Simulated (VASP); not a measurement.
# MnSb (P4/nmm) in VASP: relaxation of cell and atoms with PBE

Aim: the relaxation of cell and atoms of MnSb with PBE.

Program: VASP 6.6.1. These are calculated values, not measurements. Logs are shortened: lines on timing, memory, paths and dates and some standing lists are left out, and cuts for length are marked.

### Step 1. The cell of the first run

Symmetry: P4/nmm, No. 129, tetragonal system. Conventional cell: a = 4.133 Å, b = 4.133 Å, c = 5.223 Å, α = 90.00°, β = 90.00°, γ = 90.00°. Within 3.2 Å of Mn (site symmetry 4mm) lie 4 Sb at 2.40 Å. Within 3.2 Å of Sb (site symmetry -4m2) lie 4 Mn at 2.40 Å and 4 Sb at 2.92 Å.

### Step 2. Relaxation of cell and atoms, PBE, collinear spin, ferromagnetic start

The input, INCAR:

```
PREC = Accurate
ENCUT = 600
EDIFF = 1E-7
ISMEAR = 0
SIGMA = 0.1
LREAL = F
LASPH = T
NELM = 150
ALGO = Normal
ISIF = 3
LWAVE = F
LCHARG = F
ISPIN = 2
MAGMOM = 2.58 2.58 0 0
LORBIT = 11
LMAXMIX = 4
GGA = PE
IBRION = 2
NSW = 90
EDIFFG = -0.04
```

The input, KPOINTS:

```
Automatic mesh
0
Gamma
  4 4 4
```

The input, POSCAR:

```
MnSb
1.0
    4.1334915535      0.0000000000      0.0000000000
    0.0000000000      4.1334915535      0.0000000000
    0.0000000000      0.0000000000      5.2230260119
Mn Sb
2 2
Direct
    0.0000000000      0.5000000000      0.2351000000
    0.5000000000      0.0000000000      0.7649000000
    0.0000000000      0.0000000000      0.0000000000
    0.5000000000      0.5000000000      0.0000000000
```

Potentials or basis: VASP PAW PBE potentials, release 64 (Mn_pv, Sb).

The run is started by

```bash
$ cat potpaw_PBE.64/Mn_pv/POTCAR potpaw_PBE.64/Sb/POTCAR > POTCAR
$ mpirun -np 1 vasp_std > vasp.out
```

OUTCAR:

```text
PREC = Accurate
   ENCUT = 600
   EDIFF = 1E-7
   ISMEAR = 0
   LREAL = F
   LASPH = T
   NELM = 150
   ISIF = 3
   ISPIN = 2
   LORBIT = 11
   GGA = PE
   IBRION = 2
   NSW = 90
   EDIFFG = -0.04

 ion  position               nearest neighbor table
   1  0.000  0.500  0.235-   3 2.40   4 2.40   3 2.40   4 2.40
   2  0.500  0.000  0.765-   3 2.40   4 2.40   4 2.40   3 2.40
   3  0.000  0.000  0.000-   1 2.40   2 2.40   1 2.40   2 2.40   4 2.92   4 2.92   4 2.92   4 2.92

   4  0.500  0.500  0.000-   1 2.40   2 2.40   2 2.40   1 2.40   3 2.92   3 2.92   3 2.92   3 2.92

  LATTYP: Found a simple tetragonal cell.
 ALAT       =     4.1334915535
 C/A-ratio  =     1.2635869565

  Lattice vectors:

 A1 = (   4.1334915535,   0.0000000000,   0.0000000000)
 A2 = (   0.0000000000,   4.1334915535,   0.0000000000)
 A3 = (   0.0000000000,   0.0000000000,   5.2230260119)

Analysis of symmetry for initial positions (statically):
=====================================================================
 Subroutine PRICEL returns:
 Original cell was already a primitive cell.

 Routine SETGRP: Setting up the symmetry group for a
 simple tetragonal supercell.

 Subroutine GETGRP returns: Found 16 space group operations
 (whereof  8 operations were pure point group operations)
 out of a pool of 16 trial point group operations.

The static configuration has the point symmetry D_2d.
 The point group associated with its full space group is D_4h.

Analysis of symmetry for dynamics (positions and initial velocities):
=====================================================================
 Subroutine PRICEL returns:
 Original cell was already a primitive cell.

 Routine SETGRP: Setting up the symmetry group for a
 simple tetragonal supercell.

 Subroutine GETGRP returns: Found 16 space group operations
 (whereof  8 operations were pure point group operations)
 out of a pool of 16 trial point group operations.

The dynamic configuration has the point symmetry D_2d.
 The point group associated with its full space group is D_4h.

Analysis of structural, dynamic, and magnetic symmetry:
=====================================================================
 Subroutine PRICEL returns:
 Original cell was already a primitive cell.

 Routine SETGRP: Setting up the symmetry group for a
 simple tetragonal supercell.

 Subroutine GETGRP returns: Found 16 space group operations
 (whereof  8 operations were pure point group operations)
 out of a pool of 16 trial point group operations.

The overall configuration has the point symmetry D_2d.
 The point group associated with its full space group is D_4h.

 Subroutine INISYM returns: Found 16 space group operations
 (whereof  8 operations are pure point group operations),
 and found     1 'primitive' translations

----------------------------------------------------------------------------------------

                                     Primitive cell

  volume of cell :      89.2393

  direct lattice vectors                    reciprocal lattice vectors
     4.133491553  0.000000000  0.000000000     0.241926223  0.000000000  0.000000000
     0.000000000  4.133491553  0.000000000     0.000000000  0.241926223  0.000000000
     0.000000000  0.000000000  5.223026012     0.000000000  0.000000000  0.191459893

  length of vectors
     4.133491553  4.133491553  5.223026012     0.241926223  0.241926223  0.191459893

  position of ions in fractional coordinates (direct lattice)
     0.000000000  0.500000000  0.235100000
     0.500000000  0.000000000  0.764900000
     0.000000000  0.000000000  0.000000000
     0.500000000  0.500000000  0.000000000

  ion indices of the primitive-cell ions
   primitive index   ion index
                 1           1
                 2           2
                 3           3
                 4           4

----------------------------------------------------------------------------------------

 KPOINTS: Automatic mesh

Automatic generation of k-mesh.
 Grid dimensions read from file:
 generate k-points for:    4    4    4

 Generating k-lattice:

  Cartesian coordinates                     Fractional coordinates (reciprocal lattice)
     0.060481556  0.000000000  0.000000000     0.250000000  0.000000000  0.000000000
     0.000000000  0.060481556  0.000000000     0.000000000  0.250000000  0.000000000
     0.000000000  0.000000000  0.047864973     0.000000000  0.000000000  0.250000000

  Length of vectors
     0.060481556  0.060481556  0.047864973

  Shift w.r.t. Gamma in fractional coordinates (k-lattice)
     0.000000000  0.000000000  0.000000000

 Subroutine IBZKPT returns following result:
 ===========================================

 Found     18 irreducible k-points:

 Following reciprocal coordinates:
            Coordinates               Weight
  0.000000  0.000000  0.000000      1.000000
  0.250000  0.000000  0.000000      4.000000
  0.500000  0.000000  0.000000      2.000000
  0.250000  0.250000  0.000000      4.000000
  0.500000  0.250000  0.000000      4.000000
  0.500000  0.500000  0.000000      1.000000
[... 10 lines left out ...]
  0.500000  0.250000  0.500000      4.000000
  0.500000  0.500000  0.500000      1.000000
   k-points           NKPTS =     18   k-points in BZ     NKDIM =     18   number of bands    NBANDS=     25
   number of dos      NEDOS =    301   number of ions     NIONS =      4
   total plane-waves  NPLWV =  54432
   dimension x,y,z NGX =    36 NGY =   36 NGZ =   42
   dimension x,y,z NGXF=    72 NGYF=   72 NGZF=   84
   ions per type =               2   2
   NGX,Y,Z   is equivalent  to a cutoff of  14.48, 14.48, 13.37 a.u.
   NGXF,Y,Z  is equivalent  to a cutoff of  28.96, 28.96, 26.74 a.u.
 SYSTEM =  unknown system
   PREC   = accura    normal or accurate (medium, high low for compatibility)
   ISTART =      0    job   : 0-new  1-cont  2-samecut
   ICHARG =      2    charge: 1-file 2-atom 10-const
   ISPIN  =      2    spin polarized calculation?
   LNONCOLLINEAR =      F non collinear calculations
   LSORBIT =      F    spin-orbit coupling
   LASPH  =      T    aspherical Exc in radial PAW
   ENCUT  =  600.0 eV  44.10 Ry    6.64 a.u.   8.26  8.26 10.43*2*pi/ulx,y,z
   NELM   =    150;   NELMIN=  2; NELMDL= -5     # of ELM steps
   EDIFF  = 0.1E-06   stopping-criterion for ELM
   LREAL  =      F    real-space projection
   EDIFFG = -.4E-01   stopping-criterion for IOM
   NSW    =     90    number of steps for IOM
   IBRION =      2    ionic relax: 0-MD 1-quasi-New 2-CG
   NFREE  =      1    steps in history (QN), initial steepest desc. (CG)
   ISIF   =      3    stress and relaxation
   ISYM   =      2    0-nonsym 1-usesym 2-fastsym
   POTIM  = 0.5000    time-step for ionic-motion
   TEBEG  =    0.0;   TEEND  =   0.0 temperature during run
   PSTRESS=    0.0 pullay stress
   NELECT =      36.0000    total number of electrons
   NUPDOWN=      -1.0000    fix difference up-down
   EMIN   =  10.00;   EMAX   =-10.00  energy-range for DOS
   EFERMI =   0.00;   METHOD = LEGACY
   ISMEAR =     0;   SIGMA  =   0.10  broadening in eV -4-tet -1-fermi 0-gaus
   EFERMI_NEDOS =   21; number of points for ismear=-14 and -15
   IALGO  =     38    algorithm
   IMIX   =      4    mixing-type and parameters
     AMIX     =   0.40;   BMIX     =  1.00
     AMIX_MAG =   1.60;   BMIX_MAG =  1.00
  volume/ion in A,a.u.               =      22.31       150.55
  Fermi-wavevector in a.u.,A,eV,Ry     =   1.209642  2.285892 19.908508  1.463234
  Thomas-Fermi vector in A             =   2.345213
   LORBIT       =     11    0 simple, 1 ext, 2 COOP (PROOUT), +10 PAW based schemes
   GGA     = PE    functional components
   LHFCALC =     F    Hartree Fock is set to
   AEXX    =    0.0000 exact exchange contribution
   IVDW    =     0    specifies the selected vdW correction
   LEPSILON=     F    determine dielectric tensor
   LRPA    =     F    only Hartree local field effects (RPA)
 conjugate gradient relaxation of ions
 spin polarized calculation
 Gauss-broadening in eV      SIGMA  =   0.10
  energy-cutoff  :      600.00
  volume of cell :       89.24
 maximum number of plane-waves:      3033
 NGX is ok and might be reduce to    36

--------------------------------------- Ionic step        1  -------------------------------------------

 number of electron      35.9999985 magnetization       5.0844759

 Free energy of the ion-electron system (eV)
  ---------------------------------------------------
  ext. energy  EPLUGINS =         0.00000000
  ---------------------------------------------------
  free energy    TOTEN  =       -20.51451770 eV

  energy without entropy =      -20.49532836  energy(sigma->0) =      -20.50492303

------------------------ aborting loop because EDIFF is reached ----------------------------------------

  FORCE on cell =-STRESS in cart. coord.  units (eV):
  Direction    XX          YY          ZZ          XY          YZ          ZX
  --------------------------------------------------------------------------------------
  -------------------------------------------------------------------------------------
  Total       18.5765307     18.5765307      7.8794259      0.0000000      0.0000000      0.0000000
  in kB      333.5177047    333.5177047    141.4649532      0.0000000      0.0000000      0.0000000
  external PRESSURE =     269.5001208 kB  Pullay stress =       0.0000000 kB
[... 2138 lines left out ...]
     24       7.8812      0.00000
     25       9.6792      0.00000

[... ionic steps 4 to 34 ...]

--------------------------------------- Ionic step       35  -------------------------------------------

 number of electron      35.9999959 magnetization       6.8201536

------------------------ aborting loop because EDIFF is reached ----------------------------------------
[... 71 lines left out ...]
--------------------------------------- Ionic step       37  -------------------------------------------

 number of electron      35.9999986 magnetization       6.6629331

 Free energy of the ion-electron system (eV)
  ---------------------------------------------------
  ext. energy  EPLUGINS =         0.00000000
  ---------------------------------------------------
  free energy    TOTEN  =       -25.09470956 eV

  energy without entropy =      -25.07551953  energy(sigma->0) =      -25.08511455

 E-fermi :   9.2380     XC(G=0): -11.2584

 val. band max:        9.2320330018   @ k =   0.5000   0.0000   0.2500
 cond. band min:       9.2697307079   @ k =   0.2500   0.0000   0.0000
 fundamental gap:      0.0376977060
 Fermi energy:         9.2380386967
[... 1042 lines left out ...]
  FREE ENERGIE OF THE ION-ELECTRON SYSTEM (eV)
  ---------------------------------------------------
  free  energy   TOTEN  =       -25.0947095640 eV

  energy  without entropy=      -25.0755195285  energy(sigma->0) =      -25.08511455

 reached required accuracy - stopping structural energy minimisation

 total charge

# of ion       s       p       d       tot
------------------------------------------
    1        0.244   6.163   5.083  11.491
    2        0.244   6.163   5.083  11.491
    3        1.198   1.180   0.058   2.436
    4        1.198   1.180   0.058   2.436
--------------------------------------------------
tot          2.885  14.686  10.283  27.854

 magnetization (x)

# of ion       s       p       d       tot
------------------------------------------
    1        0.024   0.020   3.328   3.372
    2        0.024   0.020   3.328   3.372
    3        0.029  -0.119   0.000  -0.090
    4        0.029  -0.119   0.000  -0.090
--------------------------------------------------
tot          0.106  -0.199   6.656   6.564
```

It took 25 min on 1 thread of AMD EPYC 9R45 (Zen 5), shared host; peak memory 0.29 GiB.

What came out:

| Item | Value |
| --- | --- |
| Free energy | -25.0947 eV |
| Relaxed volume | 19.32 Å³/atom |
| Relaxed cell | a = 4.624 Å, b = 4.624 Å, c = 3.615 Å, α = 90.00°, β = 90.00°, γ = 90.00° |
| Space group after relaxing (to 0.1 Å) | P4/mmm (No. 123) |
| Energy gained by relaxing | 1145.0 meV/atom |
| Ionic steps | 37 |
| Pressure after relaxing | 0.2 GPa |
| Largest force after relaxing | 0.010 eV/Å |
| Net moment | 6.66 μB per cell |
| Site moments | Mn +3.37; Sb -0.09 μB |
| Valence electrons inside the program's atomic spheres | Mn 11.49; Sb 2.44 |

Forces in eV/Å, atoms in the order of the input:
```
Mn   0.000  0.000 -0.010
Mn   0.000  0.000  0.010
Sb   0.000  0.000  0.000
Sb   0.000  0.000  0.000
```

Step by step:
| step | energy change (eV) | largest force (eV/Å) | pressure (GPa) | volume (Å³) |
| --- | --- | --- | --- | --- |
| 1 | 0.0000 | 4.3702 | 26.95 | 89.24 |
| 2 | -2.3422 | 1.1198 | -5.81 | 146.41 |
| 3 | -2.9149 | 0.2061 | -0.14 | 122.71 |
| 4 | -2.9158 | 0.2897 | -0.72 | 124.22 |
| 5 | -3.0556 | 0.2901 | -1.09 | 123.09 |
| 6 | -3.3809 | 0.1838 | -2.09 | 118.50 |
| 7 | -3.8779 | 0.0100 | -4.38 | 103.46 |
| 8 | -3.9957 | 0.1814 | -2.21 | 96.59 |
| 9 | -4.0013 | 0.2109 | -1.70 | 95.14 |
| 10 | -4.0017 | 0.2187 | -1.53 | 94.61 |
| 11 | -4.0299 | 0.2676 | -0.66 | 93.54 |
| 12 | -4.0384 | 0.3116 | 0.08 | 92.66 |
| 13 | -4.0386 | 0.3180 | 0.19 | 92.54 |
| 14 | -4.0463 | 0.3122 | 0.07 | 92.57 |
| 15 | -4.0682 | 0.2932 | -0.31 | 92.67 |
| 16 | -4.1057 | 0.2590 | -1.20 | 92.85 |
| 17 | -4.1588 | 0.1905 | -3.06 | 93.20 |
| 18 | -4.1572 | 0.0295 | -6.10 | 93.79 |
| 19 | -4.1666 | 0.0693 | -5.01 | 93.56 |
| 20 | -4.1683 | 0.0713 | -5.02 | 93.51 |
| 21 | -4.1736 | 0.0782 | -5.06 | 93.35 |
| 22 | -4.1846 | 0.0880 | -5.14 | 93.04 |
| 23 | -4.2076 | 0.0890 | -5.28 | 92.42 |
| 24 | -4.2536 | 0.0791 | -5.38 | 91.19 |
| 25 | -4.3492 | 0.0661 | -5.43 | 88.74 |
| 26 | -4.4362 | 0.3725 | -2.50 | 83.89 |
| 27 | -4.4436 | 0.0624 | -4.60 | 86.15 |
| 28 | -4.4561 | 0.1572 | -3.98 | 85.31 |
| 29 | -4.4857 | 0.1371 | -3.38 | 84.27 |
| 30 | -4.5416 | 0.0536 | -1.50 | 81.18 |
| 31 | -4.5104 | 0.3180 | 1.64 | 75.24 |
| 32 | -4.5522 | 0.0173 | -0.56 | 79.32 |
| 33 | -4.5524 | 0.0291 | -0.45 | 79.09 |
| 34 | -4.5581 | 0.0260 | -0.39 | 78.89 |
| 35 | -4.5714 | 0.0145 | -0.16 | 78.28 |
| 36 | -4.5794 | 0.0193 | 0.48 | 77.01 |
| 37 | -4.5802 | 0.0105 | 0.20 | 77.29 |

Final structure:
```xyz
4
Lattice="4.6238 0.0000 0.0000 0.0000 4.6238 0.0000 0.0000 0.0000 3.6152" Properties=species:S:1:pos:R:3 pbc="T T T"
Mn    0.0000    2.3119    1.8107
Mn    2.3119    0.0000    1.8045
Sb    0.0000    0.0000    0.0000
Sb    2.3119    2.3119    0.0000
```

Caveat: the k points lie up to 0.43 Å⁻¹ apart in the final cell; a cell axis changed by over 15 % at a fixed basis, so the end point is rough; spin-orbit coupling is left out, which moves the levels of the heavy elements; the run started ferromagnetic, and an antiferromagnetic order may lie lower in energy.
